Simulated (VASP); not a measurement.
# Fe (Im-3m) in VASP: further runs

The runs below take Fe through single point, with LDA.

All numbers are computed with VASP 6.6.1; they aren't measurements. Logs are shortened: lines on timing, memory, paths and dates and some standing lists are left out, and cuts for length are marked.

### 1 The cell of the first run

The structure is cubic, space group Im-3m (No. 229). Conventional cell: a = 2.750 Å, b = 2.750 Å, c = 2.750 Å, α = 90.00°, β = 90.00°, γ = 90.00°. Within 3.1 Å of Fe (site symmetry m-3m) lie 14 Fe at 2.38 to 2.75 Å.

### 2 Single point, LDA

The input, INCAR:

```
SYSTEM = Fe
PREC = Accurate ; ENCUT = 520
EDIFF = 1E-7 ; ISMEAR = 0
SIGMA = 0.05 ; LREAL = .False.
LASPH = .True. ; NELM = 60
ALGO = Normal ; ISIF = 2
LWAVE = .False. ; LCHARG = .False.
GGA = CA ; NBANDS = 10
```

The input, KPOINTS:

```
regular mesh
0
Gamma
  22 22 22
  0 0 0
```

The input, POSCAR:

```
Fe
1.0
   -1.3748523950      1.3748523950      1.3748523950
    1.3748523950     -1.3748523950      1.3748523950
    1.3748523950      1.3748523950     -1.3748523950
Fe
1
Direct
    0.0000000000      0.0000000000      0.0000000000
```

Potentials or basis: VASP PAW LDA potentials, release 64 (Fe).

Run with:

```bash
$ cat potpaw_LDA.64/Fe/POTCAR > POTCAR
$ mpirun -np 1 vasp_std > vasp.out
```

OUTCAR:

```text
SYSTEM = Fe
   PREC = Accurate
   ENCUT = 520
   EDIFF = 1E-7
   ISMEAR = 0
   LREAL = .False.
   LASPH = .True.
   NELM = 60
   ISIF = 2
   GGA = CA

 ion  position               nearest neighbor table
   1  0.000  0.000  0.000-

  LATTYP: Found a body centered cubic cell.
 ALAT       =     2.7497047900

  Lattice vectors:

 A1 = (  -1.3748523950,   1.3748523950,   1.3748523950)
 A2 = (   1.3748523950,  -1.3748523950,   1.3748523950)
 A3 = (   1.3748523950,   1.3748523950,  -1.3748523950)

Analysis of symmetry for initial positions (statically):
=====================================================================
 Subroutine PRICEL returns:
 Original cell was already a primitive cell.

 Routine SETGRP: Setting up the symmetry group for a
 body centered cubic supercell.

 Subroutine GETGRP returns: Found 48 space group operations
 (whereof 48 operations were pure point group operations)
 out of a pool of 48 trial point group operations.

The static configuration has the point symmetry O_h .

Analysis of symmetry for dynamics (positions and initial velocities):
=====================================================================
 Subroutine PRICEL returns:
 Original cell was already a primitive cell.

 Routine SETGRP: Setting up the symmetry group for a
 body centered cubic supercell.

 Subroutine GETGRP returns: Found 48 space group operations
 (whereof 48 operations were pure point group operations)
 out of a pool of 48 trial point group operations.

The dynamic configuration has the point symmetry O_h .

 Subroutine INISYM returns: Found 48 space group operations
 (whereof 48 operations are pure point group operations),
 and found     1 'primitive' translations

----------------------------------------------------------------------------------------

                                     Primitive cell

  volume of cell :      10.3951

  direct lattice vectors                    reciprocal lattice vectors
    -1.374852395  1.374852395  1.374852395     0.000000000  0.363675404  0.363675404
     1.374852395 -1.374852395  1.374852395     0.363675404  0.000000000  0.363675404
     1.374852395  1.374852395 -1.374852395     0.363675404  0.363675404  0.000000000

  length of vectors
     2.381314201  2.381314201  2.381314201     0.514314688  0.514314688  0.514314688

  position of ions in fractional coordinates (direct lattice)
     0.000000000  0.000000000  0.000000000

  ion indices of the primitive-cell ions
   primitive index   ion index
                 1           1

----------------------------------------------------------------------------------------

 KPOINTS: regular mesh

Automatic generation of k-mesh.
 Grid dimensions read from file:
 generate k-points for:   22   22   22

 Generating k-lattice:

  Cartesian coordinates                     Fractional coordinates (reciprocal lattice)
     0.000000000  0.016530700  0.016530700     0.045454545  0.000000000  0.000000000
     0.016530700  0.000000000  0.016530700     0.000000000  0.045454545  0.000000000
     0.016530700  0.016530700  0.000000000     0.000000000  0.000000000  0.045454545

  Length of vectors
     0.023377940  0.023377940  0.023377940

  Shift w.r.t. Gamma in fractional coordinates (k-lattice)
     0.000000000  0.000000000  0.000000000

 Subroutine IBZKPT returns following result:
 ===========================================

 Found    328 irreducible k-points:

 Following reciprocal coordinates:
            Coordinates               Weight
  0.000000  0.000000  0.000000      1.000000
  0.045455  0.000000  0.000000     12.000000
  0.090909  0.000000  0.000000     12.000000
  0.136364  0.000000  0.000000     12.000000
  0.181818  0.000000  0.000000     12.000000
  0.227273  0.000000  0.000000     12.000000
[... 16 lines left out ...]
  0.090909  0.090909  0.000000     24.000000
  0.136364  0.090909  0.000000     48.000000
 [... further k-points ...]
   k-points           NKPTS =    328   k-points in BZ     NKDIM =    328   number of bands    NBANDS=     10
   number of dos      NEDOS =    301   number of ions     NIONS =      1
   total plane-waves  NPLWV =   5832
   dimension x,y,z NGX =    18 NGY =   18 NGZ =   18
   dimension x,y,z NGXF=    36 NGYF=   36 NGZF=   36
   ions per type =               1
   NGX,Y,Z   is equivalent  to a cutoff of  12.57, 12.57, 12.57 a.u.
   NGXF,Y,Z  is equivalent  to a cutoff of  25.13, 25.13, 25.13 a.u.
 SYSTEM =  Fe
   PREC   = accura    normal or accurate (medium, high low for compatibility)
   ISTART =      0    job   : 0-new  1-cont  2-samecut
   ICHARG =      2    charge: 1-file 2-atom 10-const
   ISPIN  =      1    spin polarized calculation?
   LNONCOLLINEAR =      F non collinear calculations
   LSORBIT =      F    spin-orbit coupling
   LASPH  =      T    aspherical Exc in radial PAW
   ENCUT  =  520.0 eV  38.22 Ry    6.18 a.u.   4.43  4.43  4.43*2*pi/ulx,y,z
   NELM   =     60;   NELMIN=  2; NELMDL= -5     # of ELM steps
[... 27 lines left out ...]
   AEXX    =    0.0000 exact exchange contribution
   IVDW    =     0    specifies the selected vdW correction
   LEPSILON=     F    determine dielectric tensor
   LRPA    =     F    only Hartree local field effects (RPA)
 non-spin polarized calculation
 Gauss-broadening in eV      SIGMA  =   0.05
  energy-cutoff  :      520.00
  volume of cell :       10.40
 maximum number of plane-waves:       321
 NGX is ok and might be reduce to    18

 number of electron       7.9999992 magnetization

 Free energy of the ion-electron system (eV)
  ---------------------------------------------------
  ext. energy  EPLUGINS =         0.00000000
  ---------------------------------------------------
  free energy    TOTEN  =        -8.94835383 eV

  energy without entropy =       -8.94431301  energy(sigma->0) =       -8.94633342

 E-fermi :   6.6749     XC(G=0): -13.9556

 val. band max:        6.6730572493   @ k =  -0.3636  -0.4091   0.0909
 cond. band min:       6.6804643610   @ k =  -0.0909   0.0909   0.0455
 fundamental gap:      0.0074071118
 Fermi energy:         6.6748558702

 k-point     1 :       0.0000    0.0000    0.0000
  band No.  band energies     occupation
      1      -2.2156      2.00000
      2       4.8584      2.00000
      3       4.8584      2.00000
      4       4.8584      2.00000
      5       6.6086      1.93926
      6       6.6086      1.93925
      7      32.4939      0.00000
      8      32.4939      0.00000
      9      32.4939      0.00000
     10      38.3374      0.00000

 k-point     2 :       0.0455    0.0000    0.0000
  band No.  band energies     occupation
      1      -2.1232      2.00000
      2       4.8293      2.00000
      3       4.8555      2.00000
      4       4.9130      2.00000
      5       6.5773      1.99423
      6       6.6108      1.92976
      7      31.9664      0.00000
      8      32.3927      0.00000
      9      32.4634      0.00000
     10      37.9904      0.00000

 k-point     3 :       0.0909    0.0000    0.0000
  band No.  band energies     occupation
      1      -1.8499      2.00000
      2       4.7448      2.00000
      3       4.8413      2.00000
      4       5.0740      2.00000
      5       6.4963      2.00000
      6       6.6181      1.89149
      7      30.6459      0.00000
      8      32.0307      0.00000
      9      32.3811      0.00000
     10      37.5145      0.00000

 k-point     4 :       0.1364    0.0000    0.0000
  band No.  band energies     occupation
      1      -1.4086      2.00000
      2       4.6136      2.00000
      3       4.8028      2.00000
      4       5.3338      2.00000
      5       6.4010      2.00000
      6       6.6315      1.77972
      7      28.8862      0.00000
      8      31.3418      0.00000
      9      32.2679      0.00000
     10      36.5182      0.00000
[... 222 lines left out ...]
 k-point    22 :       0.4545    0.0455    0.0000
  band No.  band energies     occupation
      1       1.7625      2.00000
      2       3.5534      2.00000
      3       6.4666      2.00000
      4       6.6034      1.95681
      5       7.2358      0.00000
      6       8.4043      0.00000
      7      15.4824      0.00000
      8      25.5414      0.00000
      9      28.0275      0.00000
     10      32.1263      0.00000

 k-point    23 :       0.0909    0.0909    0.0000
  band No.  band energies     occupation
      1      -1.1504      2.00000
      2       4.6010      2.00000
      3       4.6805      2.00000
      4       5.5234      2.00000
      5       6.3269      2.00000
      6       6.6686      1.13942
      7      28.5251      0.00000
      8      29.7841      0.00000
      9      32.9525      0.00000
     10      34.8145      0.00000

 k-point    24 :       0.1364    0.0909    0.0000
  band No.  band energies     occupation
      1      -0.5772      2.00000
      2       4.4529      2.00000
      3       4.5773      2.00000
      4       5.8884      2.00000
      5       6.2528      2.00000
      6       6.7128      0.28343
      7      26.8635      0.00000
      8      28.6052      0.00000
      9      32.9280      0.00000
     10      33.4388      0.00000

 [... further k-points ...]

------------------------ aborting loop because EDIFF is reached ----------------------------------------

  FORCE on cell =-STRESS in cart. coord.  units (eV):
  Direction    XX          YY          ZZ          XY          YZ          ZX
  --------------------------------------------------------------------------------------
  -------------------------------------------------------------------------------------
  Total       -1.0922676     -1.0922676     -1.0922676     -0.0000000     -0.0000000      0.0000000
  in kB     -168.3493358   -168.3493358   -168.3493358     -0.0000000     -0.0000000      0.0000000
  external PRESSURE =    -168.3493358 kB  Pullay stress =       0.0000000 kB

 VOLUME and BASIS-vectors are now :
 -----------------------------------------------------------------------------
  energy-cutoff  :      520.00
  volume of cell :       10.40
      direct lattice vectors                 reciprocal lattice vectors
    -1.374852395  1.374852395  1.374852395     0.000000000  0.363675404  0.363675404
     1.374852395 -1.374852395  1.374852395     0.363675404  0.000000000  0.363675404
     1.374852395  1.374852395 -1.374852395     0.363675404  0.363675404  0.000000000

 POSITION                                       TOTAL-FORCE (eV/Angst)
 -----------------------------------------------------------------------------------
      0.00000      0.00000      0.00000         0.000000     -0.000000      0.000000
 -----------------------------------------------------------------------------------
    total drift:                                0.000000     -0.000000      0.000000

  FREE ENERGIE OF THE ION-ELECTRON SYSTEM (eV)
  ---------------------------------------------------
  free  energy   TOTEN  =        -8.9483538306 eV

  energy  without entropy=       -8.9443130136  energy(sigma->0) =       -8.94633342
```

Run time: 16 s. Hardware: 1 thread of AMD EPYC 9R45 (Zen 5), shared host; peak memory 0.11 GiB.

Results:

```
Free energy            : -8.9484 eV
Pressure               : -16.8 GPa
Band gap on the k mesh : zero (bands 4 and 5 overlap by 2.16 eV)
```

Caveat: the cell stands under tension; the run has no spin polarisation.

### 3 Single point, LDA, collinear spin, ferromagnetic start

This run uses another cell than the first one: it holds 2 atoms, not 1.

The input, INCAR:

```
PREC = Accurate
ENCUT = 520
EDIFF = 1E-7
ISMEAR = 0
SIGMA = 0.05
LREAL = F
LASPH = T
NELM = 150
ALGO = Normal
ISIF = 2
LWAVE = F
LCHARG = F
ISPIN = 2
MAGMOM = 2.5 2.5
LORBIT = 11
LMAXMIX = 4
NBANDS = 19
```

The input, KPOINTS:

```
regular mesh
0
Gamma
  12 12 12
```

The input, POSCAR:

```
Fe
1.0
    2.7497047900      0.0000000000      0.0000000000
    0.0000000000      2.7497047900      0.0000000000
    0.0000000000      0.0000000000      2.7497047900
Fe
2
Direct
    0.0000000000      0.0000000000      0.0000000000
    0.5000000000      0.5000000000      0.5000000000
```

Potentials or basis: VASP PAW LDA potentials, release 64 (Fe).

Run with:

```bash
$ cat potpaw_LDA.64/Fe/POTCAR > POTCAR
$ mpirun -np 1 vasp_std > vasp.out
```

It took 29 s on 1 thread of AMD EPYC 9R45 (Zen 5), shared host; peak memory 0.12 GiB.

The run converged. Its results:

* Free energy: -18.4534 eV
* Pressure: -0.1 GPa
* Band gap on the k mesh: zero (filled and empty bands overlap)
* Net moment: 3.98 μB per cell
* Site moments: Fe +1.96 μB
* Valence electrons inside the program's atomic spheres: Fe 7.48

Levels at points of the mesh, in eV from the Fermi level:
Spin up:
| k point | band 6 | band 7 | band 8 | band 9 | band 10 | band 11 | band 12 | band 13 | band 14 | band 15 |
| --- | --- | --- | --- | --- | --- | --- | --- | --- | --- | --- |
| (0.00, 0.00, 0.00) | -2.51 | -0.96 | -0.96 | 0.30 | 0.30 | 0.30 | 10.39 | 10.39 | 10.39 | 16.58 |
| (0.50, 0.00, 0.00) | -2.01 | -2.01 | -2.01 | -1.14 | -1.14 | 0.47 | 0.47 | 18.12 | 18.12 | 18.12 |
| (0.50, 0.50, 0.00) | -0.92 | -0.73 | -0.73 | 0.36 | 0.36 | 0.62 | 0.62 | 8.15 | 8.15 | 18.95 |
| (0.50, 0.50, 0.50) | -3.60 | -0.68 | -0.68 | -0.68 | -0.68 | 9.20 | 9.20 | 9.20 | 9.20 | 9.20 |
Spin down:
| k point | band 2 | band 3 | band 4 | band 5 | band 6 | band 7 | band 8 | band 9 | band 10 | band 11 |
| --- | --- | --- | --- | --- | --- | --- | --- | --- | --- | --- |
| (0.00, 0.00, 0.00) | -3.92 | -3.92 | -0.90 | -0.90 | -0.90 | 1.17 | 1.17 | 2.15 | 2.15 | 2.15 |
| (0.50, 0.00, 0.00) | -4.40 | -1.49 | -1.49 | -0.44 | -0.44 | -0.44 | -0.44 | 0.58 | 0.58 | 2.33 |
| (0.50, 0.50, 0.00) | -4.34 | -2.31 | -2.31 | 0.74 | 0.74 | 1.09 | 1.09 | 1.46 | 1.46 | 2.49 |
| (0.50, 0.50, 0.50) | -2.35 | -2.35 | -2.35 | -2.35 | -2.35 | 1.51 | 1.51 | 1.51 | 1.51 | 10.17 |

### 4 Single point, LDA, collinear spin, antiferromagnetic start

This run uses another cell than the first one: it holds 2 atoms, not 1.

The input, INCAR:

```
PREC = Accurate
ENCUT = 520
EDIFF = 1E-7
ISMEAR = 0
SIGMA = 0.05
LREAL = F
LASPH = T
NELM = 150
ALGO = Fast
ISIF = 2
LWAVE = F
LCHARG = F
ISPIN = 2
MAGMOM = 2.5 -2.5
LORBIT = 11
LMAXMIX = 4
GGA = CA
NBANDS = 19
```

The input, KPOINTS:

```
Automatic mesh
0
Gamma
  12 12 12
```

POSCAR is that of step 3.

Run with:

```bash
$ cat potpaw_LDA.64/Fe/POTCAR > POTCAR
$ mpirun -np 1 vasp_std > vasp.out
```

Run time: 4.4 min. Hardware: 1 thread of AMD EPYC 9R45 (Zen 5), shared host; peak memory 0.12 GiB.

The run converged. Its results:

- Free energy: -17.8951 eV
- Pressure: -16.8 GPa
- Band gap on the k mesh: zero (filled and empty bands overlap)
- Net moment: 0.00 μB per cell
- Valence electrons inside the program's atomic spheres: Fe 7.47

Levels at points of the mesh, in eV from the Fermi level:
Spin up:
| k point | band 6 | band 7 | band 8 | band 9 | band 10 | band 11 |
| --- | --- | --- | --- | --- | --- | --- |
| (0.00, 0.00, 0.00) | -1.81 | -0.06 | -0.06 | 1.08 | 1.08 | 1.08 |
| (0.50, 0.00, 0.00) | -1.32 | -1.32 | -1.32 | -0.40 | -0.40 | 1.24 |
| (0.50, 0.50, 0.00) | -0.07 | 0.19 | 0.19 | 0.58 | 0.58 | 1.41 |
| (0.50, 0.50, 0.50) | -3.03 | 0.24 | 0.24 | 0.24 | 0.24 | 9.63 |
Spin down:
| k point | band 5 | band 6 | band 7 | band 8 | band 9 | band 10 | band 11 | band 12 |
| --- | --- | --- | --- | --- | --- | --- | --- | --- |
| (0.00, 0.00, 0.00) | -1.81 | -1.81 | -0.06 | -0.06 | 1.08 | 1.08 | 1.08 | 10.65 |
| (0.50, 0.00, 0.00) | -1.32 | -1.32 | -1.32 | -1.32 | -0.40 | -0.40 | 1.24 | 1.24 |
| (0.50, 0.50, 0.00) | -0.07 | -0.07 | 0.19 | 0.19 | 0.58 | 0.58 | 1.41 | 1.41 |
| (0.50, 0.50, 0.50) | -3.03 | -3.03 | 0.24 | 0.24 | 0.24 | 0.24 | 9.63 | 9.63 |

Caveat: the cell stands under tension.

### 5 Single point, LDA, collinear spin, ferromagnetic start (9.98 Å³/atom)

This run uses another cell than the first one, of 9.98 Å³/atom.

The input, INCAR:

```
SYSTEM = Fe
PREC = Accurate
ENCUT = 520
EDIFF = 1E-6
ISMEAR = 0
SIGMA = 0.05
LREAL = .False.
LASPH = .True.
NELM = 150
ALGO = Fast
ISIF = 2
LWAVE = .False.
LCHARG = .False.
ISPIN = 2
MAGMOM = 2.13
LORBIT = 11
LMAXMIX = 4
GGA = CA
NBANDS = 14
```

The input, KPOINTS:

```
Automatic mesh
0
Gamma
  22 22 22
  0 0 0
```

The input, POSCAR:

```
Fe
1.0
   -1.3562710308      1.3562710308      1.3562710308
    1.3562710308     -1.3562710308      1.3562710308
    1.3562710308      1.3562710308     -1.3562710308
Fe
1
Direct
    0.0000000000      0.0000000000      0.0000000000
```

Run with:

```bash
$ cat potpaw_LDA.64/Fe/POTCAR > POTCAR
$ mpirun -np 1 vasp_std > vasp.out
```

It took 51 s on 1 thread of AMD EPYC 9R45 (Zen 5), shared host; peak memory 0.14 GiB.

It converged, with:

| Item | Value |
| --- | --- |
| Free energy | -9.2118 eV |
| Pressure | 10.3 GPa |
| Net moment | 1.87 μB per cell |
| Site moments | Fe +1.84 μB |
| Valence electrons inside the program's atomic spheres | Fe 7.58 |

Levels at points of the mesh, in eV from the Fermi level:
Spin up:
| k point | band 3 | band 4 | band 5 | band 6 | band 7 | band 8 |
| --- | --- | --- | --- | --- | --- | --- |
| (0.00, 0.00, 0.00) | -2.61 | -2.61 | -0.96 | -0.96 | 26.06 | 26.06 |
| (0.50, 0.00, 0.00) | -0.91 | -0.70 | 0.34 | 0.72 | 8.56 | 19.28 |
| (0.50, 0.50, 0.50) | 0.38 | 0.38 | 0.38 | 10.70 | 10.70 | 10.70 |
Spin down:
| k point | band 1 | band 2 | band 3 | band 4 | band 5 | band 6 | band 7 | band 8 |
| --- | --- | --- | --- | --- | --- | --- | --- | --- |
| (0.00, 0.00, 0.00) | -9.00 | -1.09 | -1.09 | -1.09 | 1.08 | 1.08 | 26.24 | 26.24 |
| (0.50, 0.00, 0.00) | -4.67 | -2.59 | 0.72 | 1.00 | 1.39 | 2.48 | 9.75 | 19.59 |
| (0.50, 0.50, 0.50) | -4.29 | -4.29 | 2.12 | 2.12 | 2.12 | 11.15 | 11.15 | 11.15 |

Caveat: the cell stands under pressure.

### 6 Single point, LDA, collinear spin, ferromagnetic start (10.40 Å³/atom)

The input, INCAR:

```
PREC = Accurate
ENCUT = 520
EDIFF = 1E-6
ISMEAR = 0
SIGMA = 0.05
LREAL = False
LASPH = True
NELM = 150
ALGO = Normal
ISIF = 2
LWAVE = False
LCHARG = True
ISPIN = 2
MAGMOM = 2.2
LORBIT = 11
LMAXMIX = 4
GGA = CA
LELF = True
LVHAR = True
NBANDS = 14
```

The input, KPOINTS:

```
Automatic mesh
0
Gamma
  22 22 22
```

The input, POSCAR:

```
Fe
1.0
   -1.3748523950      1.3748523950      1.3748523950
    1.3748523950     -1.3748523950      1.3748523950
    1.3748523950      1.3748523950     -1.3748523950
Fe
1
Direct
    0.0000000000      0.0000000000      0.0000000000
```

Potentials or basis: VASP PAW LDA potentials, release 64 (Fe).

Run with:

```bash
$ cat potpaw_LDA.64/Fe/POTCAR > POTCAR
$ mpirun -np 1 vasp_std > vasp.out
```

It took 47 s on 1 thread of AMD EPYC 9R45 (Zen 5), shared host; peak memory 0.14 GiB.

It converged, with:

```yaml
Free_energy: -9.2233 eV
Pressure: -1.0 GPa
Net_moment: 1.94 μB per cell
Site_moments: Fe +1.91 μB
Valence_electrons_inside_the_program's_atomic_spheres: Fe 7.48
```

Levels at points of the mesh, in eV from the Fermi level:
Spin up:
```tsv
k point	band 1	band 2	band 3	band 4	band 5	band 6	band 7	band 8	band 9	band 10
(0.00, 0.00, 0.00)	-9.10	-2.50	-2.50	-2.50	-0.95	-0.95	25.68	25.68	25.68	31.43
(0.50, 0.00, 0.00)	-5.47	-3.76	-0.91	-0.72	0.36	0.63	8.16	18.95	21.44	24.69
(0.50, 0.50, 0.50)	-5.38	-5.38	0.31	0.31	0.31	10.40	10.40	10.40	16.59	16.59
```
Spin down:
| k point | band 1 | band 2 | band 3 | band 4 | band 5 | band 6 | band 7 | band 8 |
| --- | --- | --- | --- | --- | --- | --- | --- | --- |
| (0.00, 0.00, 0.00) | -8.73 | -0.92 | -0.92 | -0.92 | 1.14 | 1.14 | 25.85 | 25.85 |
| (0.50, 0.00, 0.00) | -4.36 | -2.34 | 0.73 | 1.06 | 1.43 | 2.46 | 9.37 | 19.26 |
| (0.50, 0.50, 0.50) | -3.95 | -3.95 | 2.12 | 2.12 | 2.12 | 10.85 | 10.85 | 10.85 |

### 7 The runs side by side

```csv
spin,cell,k mesh,gap on the mesh (eV),pressure (GPa),moment (μB)
off,"a = 2.381 Å, angles 109.5°, 1 atom, atomic positions A",22 × 22 × 22,none,-16.8,-
"collinear, ferromagnetic start","a = 2.750 Å, 2 atoms, atomic positions B",12 × 12 × 12,none,-0.1,3.98
"collinear, ferromagnetic start","a = 2.349 Å, angles 109.5°, 1 atom, atomic positions A",22 × 22 × 22,none,10.3,1.87
"collinear, ferromagnetic start","a = 2.381 Å, angles 109.5°, 1 atom, atomic positions A",22 × 22 × 22,none,-1.0,1.94
```

Alike in all rows: task single point; level LDA; potentials or basis VASP PAW LDA potentials, release 64 (Fe); cutoff (eV) 520; smearing gaussian 0.05 eV.

Caveats: the cell stands under tension (at least some runs); the cell stands under pressure (at least some runs).

Total energies depend on the potentials used, so only differences within one code and one set of settings carry meaning.
